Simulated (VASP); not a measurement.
# WS2 (P6_3/mmc) in VASP: further runs

The runs below take WS2 through relaxation of cell and atoms, with PBEsol+D3(BJ).

Everything below comes from runs of VASP 6.6.1. Logs are shortened: lines on timing, memory, paths and dates and some standing lists are left out, and cuts for length are marked.

## Step 1: The cell of the first run

It takes space group P6_3/mmc (No. 194, hexagonal). Conventional cell: a = 2.915 Å, b = 2.915 Å, c = 10.613 Å, α = 90.00°, β = 90.00°, γ = 120.00°. Within 3.0 Å of W (site symmetry -6m2) lie 6 S at 2.28 Å and 6 W at 2.92 Å. S (site symmetry 3m) has 3 W at 2.28 Å and 10 S at 2.78 to 3.09 Å within 3.1 Å.

## Step 2: Relaxation of cell and atoms, PBEsol+D3(BJ), target pressure 40 GPa, at which the enthalpy is minimised

INCAR reads:

```
SYSTEM = WS2
PREC = Accurate
ENCUT = 600
EDIFF = 1E-7
ISMEAR = 0
SIGMA = 0.1
LREAL = .FALSE.
LASPH = .TRUE.
NELM = 60
ALGO = Normal
ISIF = 3
LWAVE = .FALSE.
LCHARG = .FALSE.
GGA = PS
IVDW = 12
IBRION = 2
NSW = 70
EDIFFG = -0.008
PSTRESS = 400.0
```

KPOINTS reads:

```
regular mesh
0
G
  12 12 4
  0 0 0
```

POSCAR reads:

```
WS2
1.0
    2.9150322848      0.0000000000      0.0000000000
   -1.4575161424      2.5244920115      0.0000000000
    0.0000000000      0.0000000000     10.6131302690
W S
2 4
Direct
    0.3333333333      0.6666666667      0.7500000000
    0.6666666667      0.3333333333      0.2500000000
    0.3333333333      0.6666666667      0.1044751739
    0.6666666667      0.3333333333      0.6044751739
    0.3333333333      0.6666666667      0.3955248261
    0.6666666667      0.3333333333      0.8955248261
```

Potentials or basis: VASP PAW PBE potentials, release 64 (W_sv, S).

Started as:

```bash
cat potpaw_PBE.64/W_sv/POTCAR potpaw_PBE.64/S/POTCAR > POTCAR
mpirun -np 1 vasp_std > vasp.out
```

OUTCAR:

```text
SYSTEM = WS2
   PREC = Accurate
   ENCUT = 600
   EDIFF = 1E-7
   ISMEAR = 0
   LREAL = .FALSE.
   LASPH = .TRUE.
   NELM = 60
   ISIF = 3
   GGA = PS
   IVDW = 12
   IBRION = 2
   NSW = 70
   EDIFFG = -0.008
   PSTRESS = 400.0
 IVDW          = 12

 ion  position               nearest neighbor table
   1  0.333  0.667  0.750-   4 2.28   6 2.28   4 2.28   6 2.28   4 2.28   6 2.28
   2  0.667  0.333  0.250-   3 2.28   5 2.28   3 2.28   5 2.28   3 2.28   5 2.28
   3  0.333  0.667  0.104-   2 2.28   2 2.28   2 2.28   6 2.78   6 2.78   6 2.78
   4  0.667  0.333  0.604-   1 2.28   1 2.28   1 2.28   5 2.78   5 2.78   5 2.78
   5  0.333  0.667  0.396-   2 2.28   2 2.28   2 2.28   4 2.78   4 2.78   4 2.78
   6  0.667  0.333  0.896-   1 2.28   1 2.28   1 2.28   3 2.78   3 2.78   3 2.78

  LATTYP: Found a hexagonal cell.
 ALAT       =     2.9150322848
 C/A-ratio  =     3.6408276932

  Lattice vectors:

 A1 = (   2.9150322848,   0.0000000000,   0.0000000000)
 A2 = (  -1.4575161424,   2.5244920115,   0.0000000000)
 A3 = (   0.0000000000,   0.0000000000,  10.6131302690)

Analysis of symmetry for initial positions (statically):
=====================================================================
 Subroutine PRICEL returns:
 Original cell was already a primitive cell.

 Routine SETGRP: Setting up the symmetry group for a
 hexagonal supercell.

 Subroutine GETGRP returns: Found 24 space group operations
 (whereof 12 operations were pure point group operations)
 out of a pool of 24 trial point group operations.

The static configuration has the point symmetry D_3d.
 The point group associated with its full space group is D_6h.

Analysis of symmetry for dynamics (positions and initial velocities):
=====================================================================
 Subroutine PRICEL returns:
 Original cell was already a primitive cell.

 Routine SETGRP: Setting up the symmetry group for a
 hexagonal supercell.

 Subroutine GETGRP returns: Found 24 space group operations
 (whereof 12 operations were pure point group operations)
 out of a pool of 24 trial point group operations.

The dynamic configuration has the point symmetry D_3d.
 The point group associated with its full space group is D_6h.

 Subroutine INISYM returns: Found 24 space group operations
 (whereof 12 operations are pure point group operations),
 and found     1 'primitive' translations

----------------------------------------------------------------------------------------

                                     Primitive cell

  volume of cell :      78.1018

  direct lattice vectors                    reciprocal lattice vectors
     2.915032285  0.000000000  0.000000000     0.343049374  0.198059648  0.000000000
    -1.457516142  2.524492012  0.000000000     0.000000000  0.396119297  0.000000000
     0.000000000  0.000000000 10.613130269     0.000000000  0.000000000  0.094222908

  length of vectors
     2.915032285  2.915032285 10.613130269     0.396119297  0.396119297  0.094222908

  position of ions in fractional coordinates (direct lattice)
     0.333333333  0.666666667  0.750000000
     0.666666667  0.333333333  0.250000000
     0.333333333  0.666666667  0.104475174
     0.666666667  0.333333333  0.604475174
     0.333333333  0.666666667  0.395524826
     0.666666667  0.333333333  0.895524826

  ion indices of the primitive-cell ions
   primitive index   ion index
                 1           1
                 2           2
                 3           3
                 4           4
                 5           5
                 6           6

----------------------------------------------------------------------------------------

 KPOINTS: regular mesh

Automatic generation of k-mesh.
 Grid dimensions read from file:
 generate k-points for:   12   12    4

 Generating k-lattice:

  Cartesian coordinates                     Fractional coordinates (reciprocal lattice)
     0.028587448  0.016504971  0.000000000     0.083333333  0.000000000  0.000000000
     0.000000000  0.033009941  0.000000000     0.000000000  0.083333333  0.000000000
     0.000000000  0.000000000  0.023555727     0.000000000  0.000000000  0.250000000

  Length of vectors
     0.033009941  0.033009941  0.023555727

  Shift w.r.t. Gamma in fractional coordinates (k-lattice)
     0.000000000  0.000000000  0.000000000

 Subroutine IBZKPT returns following result:
 ===========================================

 Found     57 irreducible k-points:

 Following reciprocal coordinates:
            Coordinates               Weight
  0.000000  0.000000  0.000000      1.000000
  0.083333 -0.000000  0.000000      6.000000
  0.166667 -0.000000  0.000000      6.000000
  0.250000  0.000000  0.000000      6.000000
  0.333333  0.000000  0.000000      6.000000
  0.416667  0.000000  0.000000      6.000000
[... 16 lines left out ...]
  0.250000  0.000000  0.250000     12.000000
  0.333333  0.000000  0.250000     12.000000
 [... further k-points ...]
   k-points           NKPTS =     57   k-points in BZ     NKDIM =     57   number of bands    NBANDS=     31
   number of dos      NEDOS =    301   number of ions     NIONS =      6
   total plane-waves  NPLWV =  51840
   dimension x,y,z NGX =    24 NGY =   24 NGZ =   90
   dimension x,y,z NGXF=    48 NGYF=   48 NGZF=  180
   ions per type =               2   4
   NGX,Y,Z   is equivalent  to a cutoff of  13.69, 13.69, 14.10 a.u.
   NGXF,Y,Z  is equivalent  to a cutoff of  27.37, 27.37, 28.20 a.u.
 SYSTEM =  WS2
   PREC   = accura    normal or accurate (medium, high low for compatibility)
   ISTART =      0    job   : 0-new  1-cont  2-samecut
   ICHARG =      2    charge: 1-file 2-atom 10-const
   ISPIN  =      1    spin polarized calculation?
   LNONCOLLINEAR =      F non collinear calculations
   LSORBIT =      F    spin-orbit coupling
   LASPH  =      T    aspherical Exc in radial PAW
   ENCUT  =  600.0 eV  44.10 Ry    6.64 a.u.   5.82  5.82 21.20*2*pi/ulx,y,z
   NELM   =     60;   NELMIN=  2; NELMDL= -5     # of ELM steps
   EDIFF  = 0.1E-06   stopping-criterion for ELM
   LREAL  =      F    real-space projection
   EDIFFG = -.8E-02   stopping-criterion for IOM
   NSW    =     70    number of steps for IOM
   IBRION =      2    ionic relax: 0-MD 1-quasi-New 2-CG
   NFREE  =      1    steps in history (QN), initial steepest desc. (CG)
   ISIF   =      3    stress and relaxation
   ISYM   =      2    0-nonsym 1-usesym 2-fastsym
   POTIM  = 0.5000    time-step for ionic-motion
   TEBEG  =    0.0;   TEEND  =   0.0 temperature during run
   PSTRESS=  400.0 pullay stress
   NELECT =      52.0000    total number of electrons
   NUPDOWN=      -1.0000    fix difference up-down
   EMIN   =  10.00;   EMAX   =-10.00  energy-range for DOS
   EFERMI =   0.00;   METHOD = LEGACY
   ISMEAR =     0;   SIGMA  =   0.10  broadening in eV -4-tet -1-fermi 0-gaus
   EFERMI_NEDOS =   21; number of points for ismear=-14 and -15
   IALGO  =     38    algorithm
   IMIX   =      4    mixing-type and parameters
     AMIX     =   0.40;   BMIX     =  1.00
     AMIX_MAG =   1.60;   BMIX_MAG =  1.00
  volume/ion in A,a.u.               =      13.02        87.84
  Fermi-wavevector in a.u.,A,eV,Ry     =   1.429516  2.701393 27.803719  2.043516
  Thomas-Fermi vector in A             =   2.549461
   LORBIT       =      0    0 simple, 1 ext, 2 COOP (PROOUT), +10 PAW based schemes
   GGA     = PS    functional components
   LHFCALC =     F    Hartree Fock is set to
   AEXX    =    0.0000 exact exchange contribution
   IVDW    =    12    specifies the selected vdW correction
   LEPSILON=     F    determine dielectric tensor
   LRPA    =     F    only Hartree local field effects (RPA)
 conjugate gradient relaxation of ions
 non-spin polarized calculation
 Gauss-broadening in eV      SIGMA  =   0.10
  energy-cutoff  :      600.00
  volume of cell :       78.10
 maximum number of plane-waves:      2627
 NGX is ok and might be reduce to    24
   NGX = 11   NGY = 11   NGZ = 43

--------------------------------------- Ionic step        1  -------------------------------------------

 number of electron      52.0000002 magnetization

 Free energy of the ion-electron system (eV)
  ---------------------------------------------------
  ext. energy  EPLUGINS =         0.00000000
  ---------------------------------------------------
  free energy    TOTEN  =       -47.66541806 eV

  energy without entropy =      -47.66457012  energy(sigma->0) =      -47.66499409

------------------------ aborting loop because EDIFF is reached ----------------------------------------

 Edisp (eV)   -3.18549

 E8    (eV) :    -2.0698

  FORCE on cell =-STRESS in cart. coord.  units (eV):
  Direction    XX          YY          ZZ          XY          YZ          ZX
  --------------------------------------------------------------------------------------
  -------------------------------------------------------------------------------------
  Total      22.28671    22.28671    24.70181     0.00000     0.00000     0.00000
  in kB     457.18884   457.18884   506.73211     0.00000     0.00000     0.00000
  external pressure =       73.70 kB  Pullay stress =      400.00 kB
[... 113 lines left out ...]
  FREE ENERGIE OF THE ION-ELECTRON SYSTEM (eV)
  ---------------------------------------------------
  free  energy   TOTEN  =       -51.3793464796 eV

  energy  without entropy=      -51.3784652429  energy(sigma->0) =      -51.37890586

  enthalpy is  TOTEN    =       -31.4626510445 eV   P V=       19.9166954351

[... ionic steps 4 to 9 ...]

--------------------------------------- Ionic step       10  -------------------------------------------

 number of electron      52.0000003 magnetization

------------------------ aborting loop because EDIFF is reached ----------------------------------------

 Edisp (eV)   -3.20886

 E8    (eV) :    -2.0854
[... 81 lines left out ...]
  enthalpy is  TOTEN    =       -31.5267054657 eV   P V=       19.3689121260

--------------------------------------- Ionic step       12  -------------------------------------------

 number of electron      52.0000004 magnetization

 Free energy of the ion-electron system (eV)
  ---------------------------------------------------
  ext. energy  EPLUGINS =         0.00000000
  ---------------------------------------------------
  free energy    TOTEN  =       -47.69992360 eV

  energy without entropy =      -47.69916412  energy(sigma->0) =      -47.69954386

 E-fermi :  12.2939     XC(G=0): -13.0153

 val. band max:       12.2513489455   @ k =   0.0000   0.0000   0.0000
 cond. band min:      12.3948363832   @ k =   0.0000   0.0000   0.2500
 fundamental gap:      0.1434874376
 Fermi energy:        12.2938918849

 k-point     1 :       0.0000    0.0000    0.0000
  band No.  band energies     occupation
      1     -62.2075      2.00000
      2     -62.2075      2.00000
      3     -26.7546      2.00000
      4     -26.7529      2.00000
      5     -26.2033      2.00000
      6     -26.2033      2.00000
[... 805 lines left out ...]
     30      14.6412      0.00000
     31      15.3869      0.00000

 [... further k-points ...]

------------------------ aborting loop because EDIFF is reached ----------------------------------------

 Edisp (eV)   -3.20689

 E8    (eV) :    -2.0841

  FORCE on cell =-STRESS in cart. coord.  units (eV):
  Direction    XX          YY          ZZ          XY          YZ          ZX
  --------------------------------------------------------------------------------------
  -------------------------------------------------------------------------------------
  Total      19.35109    19.35109    19.37239     0.00000    -0.00000     0.00000
  in kB     399.40171   399.40171   399.84128     0.00000    -0.00000     0.00000
  external pressure =       -0.45 kB  Pullay stress =      400.00 kB
[... 21 lines left out ...]
  FREE ENERGIE OF THE ION-ELECTRON SYSTEM (eV)
  ---------------------------------------------------
  free  energy   TOTEN  =       -50.9068110218 eV

  energy  without entropy=      -50.9060515365  energy(sigma->0) =      -50.90643128

  enthalpy is  TOTEN    =       -31.5267316850 eV   P V=       19.3800793368

 reached required accuracy - stopping structural energy minimisation
```

It took 23 min on 1 thread of Intel Xeon 6975P-C (Granite Rapids), shared host; peak memory 0.33 GiB.

What came out:

- Free energy: -50.9068 eV
- Relaxed volume: 12.94 Å³/atom
- Relaxed cell: a = 2.911 Å, b = 2.911 Å, c = 10.576 Å, α = 90.00°, β = 90.00°, γ = 120.00°
- Space group after relaxing (to 0.1 Å): P6_3/mmc (No. 194)
- Energy change on relaxing (the run minimises the enthalpy): -9.3 meV/atom
- Ionic steps: 12
- Pressure after relaxing: 40.0 GPa
- Largest force after relaxing: 0.008 eV/Å
- Band gap on the k mesh: zero (bands 26 and 27 overlap by 0.65 eV)
- Dispersion energy per atom: -0.534 eV

Forces in eV/Å, atoms in the order of the input:
```
W    0.000  0.000  0.000
W    0.000  0.000  0.000
S    0.000  0.000  0.008
S    0.000  0.000  0.008
S    0.000  0.000 -0.008
S    0.000  0.000 -0.008
```

Step by step:
```csv
step,energy change (eV),largest force (eV/Å),pressure (GPa),volume (Å³)
1,0.0000,1.6746,47.37,78.10
2,-0.9386,2.2511,8.22,85.06
3,-0.5284,0.4529,35.47,79.78
4,-0.5046,0.5147,36.09,79.68
5,-0.0232,0.0695,40.74,77.51
6,-0.0316,0.0766,40.67,77.55
7,-0.0911,0.1296,38.82,77.77
8,-0.0732,0.0605,39.43,77.70
9,0.0159,0.0830,41.42,77.35
10,-0.0441,0.0122,40.10,77.58
11,-0.0447,0.0132,40.08,77.58
12,-0.0559,0.0078,39.95,77.63
```

Final structure:
```cif
data_structure
_symmetry_space_group_name_H-M 'P 1'
_symmetry_Int_Tables_number 1
_cell_length_a 2.9113
_cell_length_b 2.9113
_cell_length_c 10.5758
_cell_angle_alpha 90.000
_cell_angle_beta 90.000
_cell_angle_gamma 120.000
_cell_volume 77.63
loop_
_atom_site_label
_atom_site_type_symbol
_atom_site_fract_x
_atom_site_fract_y
_atom_site_fract_z
_atom_site_occupancy
W1 W 0.33333 0.66667 0.75000 1
W2 W 0.66667 0.33333 0.25000 1
S1 S 0.33333 0.66667 0.09909 1
S2 S 0.66667 0.33333 0.59909 1
S3 S 0.33333 0.66667 0.40091 1
S4 S 0.66667 0.33333 0.90091 1
```

Levels at points of the mesh, in eV from the Fermi level:
```tsv
k point	band 23	band 24	band 25	band 26	band 27	band 28	band 29	band 30
(0.00, 0.00, 0.00)	-1.94	-1.94	-0.04	0.47	1.80	1.80	2.45	2.45
(0.50, 0.00, 0.00)	-2.72	-2.62	-2.11	-1.19	2.04	2.89	3.09	3.22
(0.00, 0.00, 0.50)	-2.16	-2.16	0.32	0.32	2.16	2.16	2.16	2.16
(0.50, 0.00, 0.50)	-2.28	-2.28	-1.96	-1.96	2.90	2.90	3.19	3.19
```

Caveat: the cell is relaxed towards a set pressure, so the run minimises the enthalpy, not the energy; the PAW data sets were made with another functional, which shifts forces and pressure a little; spin-orbit coupling is left out, which moves the levels of the heavy elements.

[end of part 1 of 2]

The gap in the log of VASP goes by the Fermi energy; the results here count the filled bands.